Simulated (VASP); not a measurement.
A run of VASP 6.6.1 is set up as follows.

Contents of INCAR:

```
SYSTEM = BP
PREC = Accurate
ENCUT = 420
EDIFF = 1E-6
ISMEAR = 0
SIGMA = 0.05
LREAL = .FALSE.
LASPH = .TRUE.
NELM = 120
ALGO = Normal
ISIF = 2
LWAVE = .FALSE.
LCHARG = .TRUE.
LDIPOL = .TRUE.
IDIPOL = 3
DIPOL = 0.5 0.5 0.377
GGA = PE
IVDW = 12
LELF = .TRUE.
LVHAR = .TRUE.
LVACPOTAV = .TRUE.
NBANDS = 16
GGA_COMPAT = .FALSE.
NELMDL = -8
```

File KPOINTS:

```
regular mesh
0
G
  9 9 1
  0 0 0
```

Contents of POSCAR:

```
BP
1.0
    3.2059829824      0.0000000000      0.0000000000
   -1.6029914912      2.7764627069      0.0000000000
    0.0000000000      0.0000000000     17.5000000000
B P
2 2
Direct
    0.3333333333      0.6666666667      0.2571428571
    0.5555555556      0.4444444444      0.4960000000
    0.6666666667      0.3333333333      0.2571428571
    0.2222222222      0.7777777778      0.4960000000
```

Potentials or basis: VASP PAW PBE potentials, release 64 (B, P).

Command:

```console
$ cat potpaw_PBE.64/B/POTCAR potpaw_PBE.64/P/POTCAR > POTCAR
$ mpirun -np 1 vasp_std > vasp.out
```

(1) Estimate the dispersion energy per atom.

(2) What does it give for the largest force?

(3) What does it give for the band gap on the k mesh?

Answers

(1) -0.161 eV.

(2) 0.046 eV/Å.

(3) 0.83 eV.

Caveat: the cell differs from its parent crystal (layers slid over each other).

Run time: the PBE+D3(BJ) single point behind this (4 atoms in its input) took 75 s of wall time on one MPI rank of Intel Xeon 8481C. The host was shared with other jobs.
